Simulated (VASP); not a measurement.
# Si (Pm-3m) in VASP: notebook, part 3 of 3

VASP 6.6.1.

## (6) Electric field gradients, PBE (volume scaled by 1.04)

The input, INCAR:

```
SYSTEM = Si
PREC = Accurate
ENCUT = 520
EDIFF = 1E-8
ISMEAR = -1
SIGMA = 0.03
LREAL = .False.
LASPH = .True.
NELM = 60
ALGO = Normal
ISIF = 2
LWAVE = .False.
LCHARG = .False.
GGA = PE
LEFG = .True.
NBANDS = 8
```

The input, KPOINTS:

```
regular mesh
0
Gamma
  14 14 14
  0 0 0
```

The input, POSCAR:

```
Si
1.0
    2.5657244225      0.0000000000      0.0000000000
    0.0000000000      2.5657244225      0.0000000000
    0.0000000000      0.0000000000      2.5657244225
Si
1
Direct
    0.0000000000      0.0000000000      0.0000000000
```

Potentials or basis: VASP PAW PBE potentials, release 64 (Si).

Started as:

```console
> cat potpaw_PBE.64/Si/POTCAR > POTCAR
> mpirun -np 1 vasp_std > vasp.out
```

OUTCAR:

```text
SYSTEM = Si
   PREC = Accurate
   ENCUT = 520
   EDIFF = 1E-8
   ISMEAR = -1
   LREAL = .False.
   LASPH = .True.
   NELM = 60
   ISIF = 2
   GGA = PE

 ion  position               nearest neighbor table
   1  0.000  0.000  0.000-

  LATTYP: Found a simple cubic cell.
 ALAT       =     2.5657244225

  Lattice vectors:

 A1 = (   2.5657244225,   0.0000000000,   0.0000000000)
 A2 = (   0.0000000000,   2.5657244225,   0.0000000000)
 A3 = (   0.0000000000,   0.0000000000,   2.5657244225)

Analysis of symmetry for initial positions (statically):
=====================================================================
 Subroutine PRICEL returns:
 Original cell was already a primitive cell.

 Routine SETGRP: Setting up the symmetry group for a
 simple cubic supercell.

 Subroutine GETGRP returns: Found 48 space group operations
 (whereof 48 operations were pure point group operations)
 out of a pool of 48 trial point group operations.

The static configuration has the point symmetry O_h .

Analysis of symmetry for dynamics (positions and initial velocities):
=====================================================================
 Subroutine PRICEL returns:
 Original cell was already a primitive cell.

 Routine SETGRP: Setting up the symmetry group for a
 simple cubic supercell.

 Subroutine GETGRP returns: Found 48 space group operations
 (whereof 48 operations were pure point group operations)
 out of a pool of 48 trial point group operations.

The dynamic configuration has the point symmetry O_h .

 Subroutine INISYM returns: Found 48 space group operations
 (whereof 48 operations are pure point group operations),
 and found     1 'primitive' translations

[... 144 lines left out ...]
 fundamental gap:      0.1637949345
 Fermi energy:         7.7639910417

 k-point     1 :       0.0000    0.0000    0.0000
  band No.  band energies     occupation
      1      -5.0811      2.00000
      2      15.1721      0.00000
      3      15.1721      0.00000
      4      15.1721      0.00000
      5      15.1905      0.00000
      6      15.1905      0.00000
      7      22.9241      0.00000
      8      31.9105      0.00000
[... 243 lines left out ...]
 k-point    24 :       0.3571    0.2143    0.0000
  band No.  band energies     occupation
      1      -1.4394      2.00000
      2       4.9120      2.00000
      3      10.6378      0.00000
      4      17.3113      0.00000
      5      18.0738      0.00000
      6      21.4034      0.00000
      7      24.6622      0.00000
      8      27.1351      0.00000

 [... further k-points ...]
[... 5 lines left out ...]
  --------------------------------------------------------------------------------------
  -------------------------------------------------------------------------------------
  Total       -0.3880542     -0.3880542     -0.3880542     -0.0000000      0.0000000      0.0000000
  in kB      -36.8106088    -36.8106088    -36.8106088     -0.0000000      0.0000000      0.0000000
  external PRESSURE =     -36.8106088 kB  Pullay stress =       0.0000000 kB

 VOLUME and BASIS-vectors are now :
 -----------------------------------------------------------------------------
  energy-cutoff  :      520.00
  volume of cell :       16.89
      direct lattice vectors                 reciprocal lattice vectors
     2.565724423  0.000000000  0.000000000     0.389753471  0.000000000  0.000000000
     0.000000000  2.565724423  0.000000000     0.000000000  0.389753471  0.000000000
     0.000000000  0.000000000  2.565724423     0.000000000  0.000000000  0.389753471

 POSITION                                       TOTAL-FORCE (eV/Angst)
 -----------------------------------------------------------------------------------
      0.00000      0.00000      0.00000         0.000000      0.000000      0.000000
 -----------------------------------------------------------------------------------
    total drift:                               -0.000000     -0.000000      0.000000

  FREE ENERGIE OF THE ION-ELECTRON SYSTEM (eV)
  ---------------------------------------------------
  free  energy   TOTEN  =        -5.0718612555 eV

  energy  without entropy=       -5.0712947690  energy(sigma->0) =       -5.07157801

 Electric field gradients (V/A^2)
---------------------------------------------------------------------
 ion       V_xx      V_yy      V_zz      V_xy      V_xz      V_yz
---------------------------------------------------------------------
   1      -0.000    -0.000     0.000     0.000    -0.000     0.000
---------------------------------------------------------------------

 Electric field gradients after diagonalization (V/A^2)
 (convention: |V_zz| > |V_xx| > |V_yy|)
----------------------------------------------------------------------
 ion       V_xx      V_yy      V_zz     asymmetry (V_yy - V_xx)/ V_zz
----------------------------------------------------------------------
   1       0.000    -0.000    -0.000       0.680
----------------------------------------------------------------------

           NMR quadrupolar parameters

 Cq : quadrupolar parameter    Cq=e*Q*V_zz/h
 eta: asymmetry parameters     (V_yy - V_xx)/ V_zz
 Q  : nuclear electric quadrupole moment in mb (millibarn)
----------------------------------------------------------------------
 ion       Cq(MHz)       eta       Q (mb)
----------------------------------------------------------------------
   1      -0.000       0.680       1.000
----------------------------------------------------------------------
```

Wall time 7.4 s (1 thread of Intel Xeon 6975P-C, shared host); peak memory 0.12 GiB.

Results:

```
Free energy            : -5.0719 eV
Pressure               : -3.7 GPa
Band gap on the k mesh : zero (band 2 reaches 15.17 eV, above the bottom of band 3 at 5.01 eV)
```

Caveat: without QUAD_EFG the Cq values of the log hold for a quadrupole moment of 1 mb, not for the nuclei.

## (7) Summary

```tsv
cell	gap on the mesh (eV)	pressure (GPa)
a = 2.498 Å, 1 atom	none	4.5
a = 2.532 Å, 1 atom	none	0.0
a = 2.515 Å, 1 atom	none	2.1
a = 2.549 Å, 1 atom	none	-2.0
a = 2.566 Å, 1 atom	none	-3.7
```

Alike in all rows: task electric field gradients; level PBE; potentials or basis VASP PAW PBE potentials, release 64 (Si); no spin polarisation; k mesh 14 × 14 × 14; cutoff (eV) 520; smearing fermi-dirac 0.03 eV.

Absolute energies hang on the potentials; compare differences alone.
